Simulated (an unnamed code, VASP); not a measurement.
## Two plane-wave programs on AlNi3

```
Al Ni
1.0
     0.00000    2.80189    2.80189
     2.80189    0.00000    2.80189
     2.80189    2.80189    0.00000
Al Ni
1 3
Cartesian
  2.8019 2.8019 2.8019
  1.4009 1.4009 1.4009
  0.0000 0.0000 0.0000
  4.2028 4.2028 4.2028
```

Alike in both runs: task single point; functional r2SCAN; k mesh 14 × 14 × 14; occupations methfessel-paxton of order 1, width 0.3 eV; no spin polarisation.

|  | VASP | unnamed code |
| --- | --- | --- |
| version | VASP 6.6.1 | unnamed code |
| potentials or method | VASP PAW PBE potentials, release 64 (Al, Ni) | scalar-relativistic, plane waves, PAW |
| plane-wave cutoff (eV) | 520 | 500 |
| valence electrons in the cell | 33 | 57 |

```csv
,VASP,unnamed code,unnamed code less VASP
gap on the k mesh at the Fermi level (eV),none,none,-
pressure (GPa),-0.1,-0.2,-0.12
```

VASP's potentials were made for PBE, not for r2SCAN. A gap of «none» marks a metal or a gap that the smearing closes. The functional is the same, so the differences come from potentials, cutoffs and numerics. VASP's potentials hold 33 valence electrons a cell and the unnamed code's 57, so a difference there can come from the potentials and not from the codes.

Run times:

|  | VASP | unnamed code |
| --- | --- | --- |
| wall time | not given | 25 s |
| run on | 1 core | 1 thread |
| processor | Intel Xeon 6975P-C (Granite Rapids) | virtual AMD Turin (Zen 5) |
| launch command | `mpirun -np 1 vasp_std > vasp.out` | `dft run input.yaml --threads 1 --pin off --max-ram 2560MiB --backend cpu --events-out ev --progress --plain --runs-dir out` |

Each time is that of a single run on a shared host, so it is rough. A run may also have computed things that aren't shown. The unnamed code was a development build.
